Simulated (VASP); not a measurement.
# Ti (P6_3/mmc) in VASP: single point with r2SCAN

Aim: the single point of Ti with r2SCAN.

Program: VASP 6.6.1. These are calculated values, not measurements. Logs are shortened: lines on timing, memory, paths and dates and some standing lists are left out, and cuts for length are marked.

## 1. The cell of the first run

It takes space group P6_3/mmc (No. 194, hexagonal). The conventional cell has a = 2.936 Å, b = 2.936 Å, c = 4.641 Å, α = 90.00°, β = 90.00°, γ = 120.00°. Within 3.8 Å of Ti (site symmetry -6m2) lie 12 Ti at 2.87 to 2.94 Å.

## 2. Single point, r2SCAN

POSCAR reads:

```
Ti
1.0
    2.9357319231      0.0000000000      0.0000000000
   -1.4678659615      2.5424184241      0.0000000000
    0.0000000000      0.0000000000      4.6408561500
Ti
2
Direct
    0.3333333300      0.6666666700      0.2500000000
    0.6666666700      0.3333333300      0.7500000000
```

INCAR.step1 reads:

```
PREC = Accurate
ENCUT = 550
ISMEAR = 0
SIGMA = 0.1
LREAL = False
LASPH = True
NELM = 120
NBANDS = 19
GGA = PE
ALGO = Normal
EDIFF = 1E-5
LWAVE = True
LCHARG = False
GGA_COMPAT = False
```

INCAR.step2 reads:

```
PREC = Accurate
ENCUT = 550
EDIFF = 1E-6
ISMEAR = 0
SIGMA = 0.1
LREAL = False
LASPH = True
NELM = 120
ALGO = Normal
ISIF = 2
LWAVE = False
LCHARG = False
METAGGA = R2SCAN
LMIXTAU = True
NBANDS = 19
ISTART = 1
GGA_COMPAT = False
```

KPOINTS reads:

```
regular mesh
0
Gamma
  9 9 4
```

Potentials or basis: VASP PAW PBE potentials, release 64 (Ti_sv).

The run is started by

```sh
$ cat potpaw_PBE.64/Ti_sv/POTCAR > POTCAR
$ cp INCAR.step1 INCAR
$ mpirun -np 1 vasp_std > vasp.out
$ cp INCAR.step2 INCAR
$ mpirun -np 1 vasp_std > vasp.out
```

OUTCAR:

```text
PREC = Accurate
   ENCUT = 550
   EDIFF = 1E-6
   ISMEAR = 0
   LREAL = False
   LASPH = True
   NELM = 120
   ISIF = 2
   METAGGA = R2SCAN
   ISTART = 1

 ion  position               nearest neighbor table
   1  0.333  0.667  0.250-   2 2.87   2 2.87   2 2.87   2 2.87   2 2.87   2 2.87
   2  0.667  0.333  0.750-   1 2.87   1 2.87   1 2.87   1 2.87   1 2.87   1 2.87

  LATTYP: Found a hexagonal cell.
 ALAT       =     2.9357319231
 C/A-ratio  =     1.5808174151

  Lattice vectors:

 A1 = (   2.9357319231,   0.0000000000,   0.0000000000)
 A2 = (  -1.4678659615,   2.5424184241,   0.0000000000)
 A3 = (   0.0000000000,   0.0000000000,   4.6408561500)

Analysis of symmetry for initial positions (statically):
=====================================================================
 Subroutine PRICEL returns:
 Original cell was already a primitive cell.

 Routine SETGRP: Setting up the symmetry group for a
 hexagonal supercell.

 Subroutine GETGRP returns: Found 24 space group operations
 (whereof 12 operations were pure point group operations)
 out of a pool of 24 trial point group operations.

The static configuration has the point symmetry D_3d.
 The point group associated with its full space group is D_6h.

Analysis of symmetry for dynamics (positions and initial velocities):
=====================================================================
 Subroutine PRICEL returns:
 Original cell was already a primitive cell.

 Routine SETGRP: Setting up the symmetry group for a
 hexagonal supercell.

 Subroutine GETGRP returns: Found 24 space group operations
 (whereof 12 operations were pure point group operations)
 out of a pool of 24 trial point group operations.

The dynamic configuration has the point symmetry D_3d.
 The point group associated with its full space group is D_6h.

 Subroutine INISYM returns: Found 24 space group operations
 (whereof 12 operations are pure point group operations),
 and found     1 'primitive' translations

----------------------------------------------------------------------------------------

                                     Primitive cell

  volume of cell :      34.6387

  direct lattice vectors                    reciprocal lattice vectors
     2.935731923  0.000000000  0.000000000     0.340630557  0.196663144  0.000000000
    -1.467865962  2.542418424  0.000000000     0.000000000  0.393326287  0.000000000
     0.000000000  0.000000000  4.640856150     0.000000000  0.000000000  0.215477483

  length of vectors
     2.935731923  2.935731923  4.640856150     0.393326287  0.393326287  0.215477483

  position of ions in fractional coordinates (direct lattice)
     0.333333330  0.666666670  0.250000000
     0.666666670  0.333333330  0.750000000

  ion indices of the primitive-cell ions
   primitive index   ion index
                 1           1
                 2           2

----------------------------------------------------------------------------------------

 KPOINTS: regular mesh

Automatic generation of k-mesh.
 Grid dimensions read from file:
 generate k-points for:    9    9    4

 Generating k-lattice:

  Cartesian coordinates                     Fractional coordinates (reciprocal lattice)
     0.037847840  0.021851460  0.000000000     0.111111111 -0.000000000  0.000000000
     0.000000000  0.043702921  0.000000000     0.000000000  0.111111111  0.000000000
     0.000000000  0.000000000  0.053869371     0.000000000  0.000000000  0.250000000

  Length of vectors
     0.043702921  0.043702921  0.053869371

  Shift w.r.t. Gamma in fractional coordinates (k-lattice)
     0.000000000  0.000000000  0.000000000

 Subroutine IBZKPT returns following result:
 ===========================================

 Found     36 irreducible k-points:

 Following reciprocal coordinates:
            Coordinates               Weight
  0.000000  0.000000  0.000000      1.000000
  0.111111  0.000000  0.000000      6.000000
  0.222222  0.000000  0.000000      6.000000
  0.333333  0.000000  0.000000      6.000000
  0.444444  0.000000  0.000000      6.000000
  0.111111  0.111111  0.000000      6.000000
[... 16 lines left out ...]
  0.333333  0.222222  0.250000     24.000000
  0.333333  0.333333  0.250000      4.000000
 [... further k-points ...]
   k-points           NKPTS =     36   k-points in BZ     NKDIM =     36   number of bands    NBANDS=     19
   number of dos      NEDOS =    301   number of ions     NIONS =      2
   total plane-waves  NPLWV =  20736
   dimension x,y,z NGX =    24 NGY =   24 NGZ =   36
   dimension x,y,z NGXF=    48 NGYF=   48 NGZF=   72
   ions per type =               2
   NGX,Y,Z   is equivalent  to a cutoff of  13.59, 13.59, 12.90 a.u.
   NGXF,Y,Z  is equivalent  to a cutoff of  27.18, 27.18, 25.79 a.u.
 SYSTEM =  unknown system
   PREC   = accura    normal or accurate (medium, high low for compatibility)
   ISTART =      1    job   : 0-new  1-cont  2-samecut
   ICHARG =      0    charge: 1-file 2-atom 10-const
   ISPIN  =      1    spin polarized calculation?
   LNONCOLLINEAR =      F non collinear calculations
   LSORBIT =      F    spin-orbit coupling
   LASPH  =      T    aspherical Exc in radial PAW
   ENCUT  =  550.0 eV  40.42 Ry    6.36 a.u.   5.61  5.61  8.87*2*pi/ulx,y,z
   NELM   =    120;   NELMIN=  2; NELMDL=  0     # of ELM steps
   EDIFF  = 0.1E-05   stopping-criterion for ELM
   LREAL  =      F    real-space projection
   EDIFFG = 0.1E-04   stopping-criterion for IOM
   NSW    =      0    number of steps for IOM
   IBRION =     -1    ionic relax: 0-MD 1-quasi-New 2-CG
   NFREE  =      0    steps in history (QN), initial steepest desc. (CG)
   ISIF   =      2    stress and relaxation
   ISYM   =      2    0-nonsym 1-usesym 2-fastsym
   POTIM  = 0.5000    time-step for ionic-motion
   TEBEG  =    0.0;   TEEND  =   0.0 temperature during run
   PSTRESS=    0.0 pullay stress
   NELECT =      24.0000    total number of electrons
   NUPDOWN=      -1.0000    fix difference up-down
   EMIN   =  10.00;   EMAX   =-10.00  energy-range for DOS
   EFERMI =   0.00;   METHOD = LEGACY
   ISMEAR =     0;   SIGMA  =   0.10  broadening in eV -4-tet -1-fermi 0-gaus
   EFERMI_NEDOS =   21; number of points for ismear=-14 and -15
   IALGO  =     38    algorithm
   IMIX   =      4    mixing-type and parameters
     AMIX     =   0.40;   BMIX     =  1.00
     AMIX_MAG =   1.60;   BMIX_MAG =  1.00
  volume/ion in A,a.u.               =      17.32       116.88
  Fermi-wavevector in a.u.,A,eV,Ry     =   1.448632  2.737517 28.552297  2.098535
  Thomas-Fermi vector in A             =   2.566451
   LORBIT       =      0    0 simple, 1 ext, 2 COOP (PROOUT), +10 PAW based schemes
   METAGGA = R2SCAN    functional components
   LHFCALC =     F    Hartree Fock is set to
   AEXX    =    0.0000 exact exchange contribution
   IVDW    =     0    specifies the selected vdW correction
   LEPSILON=     F    determine dielectric tensor
   LRPA    =     F    only Hartree local field effects (RPA)
 non-spin polarized calculation
 Gauss-broadening in eV      SIGMA  =   0.10
  energy-cutoff  :      550.00
  volume of cell :       34.64
 maximum number of plane-waves:      1031
 NGX is ok and might be reduce to    24

 number of electron      24.0000002 magnetization

 Free energy of the ion-electron system (eV)
  ---------------------------------------------------
  ext. energy  EPLUGINS =         0.00000000
  ---------------------------------------------------
  free energy    TOTEN  =       -25.91521134 eV

  energy without entropy =      -25.90779573  energy(sigma->0) =      -25.91150353

 E-fermi :   8.4093     XC(G=0): -12.4102

 val. band max:        8.3811350178   @ k =   0.1111   0.1111   0.2500
 cond. band min:       8.4213940457   @ k =   0.2222   0.2222   0.5000
 fundamental gap:      0.0402590279
 Fermi energy:         8.4092779050

 k-point     1 :       0.0000    0.0000    0.0000
  band No.  band energies     occupation
      1     -50.7971      2.00000
      2     -50.6509      2.00000
      3     -26.3633      2.00000
      4     -25.6897      2.00000
      5     -25.6897      2.00000
      6     -25.6169      2.00000
[... 11 lines left out ...]
     18      10.2619      0.00000
     19      11.8328      0.00000

 k-point     2 :       0.1111    0.0000    0.0000
  band No.  band energies     occupation
      1     -50.7845      2.00000
      2     -50.6461      2.00000
      3     -26.3349      2.00000
      4     -25.7469      2.00000
      5     -25.7087      2.00000
      6     -25.6444      2.00000
[... 11 lines left out ...]
     18      10.0678      0.00000
     19      11.9338      0.00000

 k-point     3 :       0.2222    0.0000    0.0000
  band No.  band energies     occupation
      1     -50.7511      2.00000
      2     -50.6349      2.00000
      3     -26.2570      2.00000
      4     -25.8933      2.00000
      5     -25.7887      2.00000
      6     -25.7544      2.00000
[... 11 lines left out ...]
     18      10.6619      0.00000
     19      12.1042      0.00000

 k-point     4 :       0.3333    0.0000    0.0000
  band No.  band energies     occupation
      1     -50.7095      2.00000
      2     -50.6256      2.00000
      3     -26.1506      2.00000
      4     -26.0621      2.00000
      5     -25.9448      2.00000
      6     -25.8036      2.00000
[... 11 lines left out ...]
     18      11.4494      0.00000
     19      12.2212      0.00000

 k-point     5 :       0.4444    0.0000    0.0000
  band No.  band energies     occupation
      1     -50.6774      2.00000
      2     -50.6243      2.00000
      3     -26.1726      2.00000
      4     -26.0563      2.00000
      5     -26.0430      2.00000
      6     -25.8348      2.00000
[... 11 lines left out ...]
     18      12.2724      0.00000
     19      12.4806      0.00000
[... 334 lines left out ...]
      2     -50.6316      2.00000
      3     -26.2357      2.00000
      4     -26.1352      2.00000
      5     -25.9296      2.00000
      6     -25.8219      2.00000
[... 11 lines left out ...]
     18      12.1459      0.00000
     19      12.8560      0.00000

 k-point    22 :       0.2222    0.2222    0.2500
  band No.  band energies     occupation
      1     -50.6794      2.00000
      2     -50.6332      2.00000
      3     -26.1682      2.00000
      4     -26.0850      2.00000
      5     -25.8898      2.00000
      6     -25.8819      2.00000
[... 11 lines left out ...]
     18      12.0147      0.00000
     19      12.6218      0.00000

 k-point    23 :       0.3333    0.2222    0.2500
  band No.  band energies     occupation
      1     -50.6551      2.00000
      2     -50.6319      2.00000
      3     -26.1725      2.00000
      4     -26.1117      2.00000
      5     -25.9743      2.00000
      6     -25.8558      2.00000
[... 11 lines left out ...]
     18      12.1140      0.00000
     19      13.6557      0.00000

 k-point    24 :       0.3333    0.3333    0.2500
  band No.  band energies     occupation
      1     -50.6390      2.00000
      2     -50.6390      2.00000
      3     -26.1060      2.00000
      4     -26.1060      2.00000
      5     -26.0562      2.00000
      6     -25.8845      2.00000
[... 11 lines left out ...]
     18      11.7261      0.00000
     19      15.2536      0.00000

 [... further k-points ...]
[... 5 lines left out ...]
  --------------------------------------------------------------------------------------
  -------------------------------------------------------------------------------------
  Total        0.1010259      0.1010259     -0.1529382      0.0000000      0.0000000      0.0000000
  in kB        4.6728473      4.6728473     -7.0739987      0.0000000      0.0000000      0.0000000
  external PRESSURE =       0.7572320 kB  Pullay stress =       0.0000000 kB

 VOLUME and BASIS-vectors are now :
 -----------------------------------------------------------------------------
  energy-cutoff  :      550.00
  volume of cell :       34.64
      direct lattice vectors                 reciprocal lattice vectors
     2.935731923  0.000000000  0.000000000     0.340630557  0.196663144  0.000000000
    -1.467865962  2.542418424  0.000000000     0.000000000  0.393326287  0.000000000
     0.000000000  0.000000000  4.640856150     0.000000000  0.000000000  0.215477483

 POSITION                                       TOTAL-FORCE (eV/Angst)
 -----------------------------------------------------------------------------------
     -0.00000      1.69495      1.16021        -0.000000     -0.000000      0.000000
      1.46787      0.84747      3.48064         0.000000      0.000000      0.000000
 -----------------------------------------------------------------------------------
    total drift:                               -0.000009      0.000005     -0.000000

  FREE ENERGIE OF THE ION-ELECTRON SYSTEM (eV)
  ---------------------------------------------------
  free  energy   TOTEN  =       -25.9152113399 eV

  energy  without entropy=      -25.9077957298  energy(sigma->0) =      -25.91150353
```

Wall time 73 s (1 thread of Intel Xeon 8481C, shared host); peak memory 0.17 GiB.

What came out:

```
Free energy            : -25.9152 eV
Pressure               : 0.1 GPa
Band gap on the k mesh : zero (bands 12 and 13 overlap by 1.21 eV)
```

Levels at points of the mesh, in eV from the Fermi level:
```csv
k point,band 9,band 10,band 11,band 12,band 13,band 14,band 15,band 16
"(0.00, 0.00, 0.00)",-6.61,-2.86,0.61,0.89,0.89,1.00,1.43,1.43
"(0.00, 0.00, 0.50)",-4.66,-4.66,0.09,0.09,0.80,0.80,0.80,0.80
```

Caveat: the PAW data sets were made with another functional, which shifts forces and pressure a little.

The gap in the log of VASP goes by the Fermi energy; the results here count the filled bands.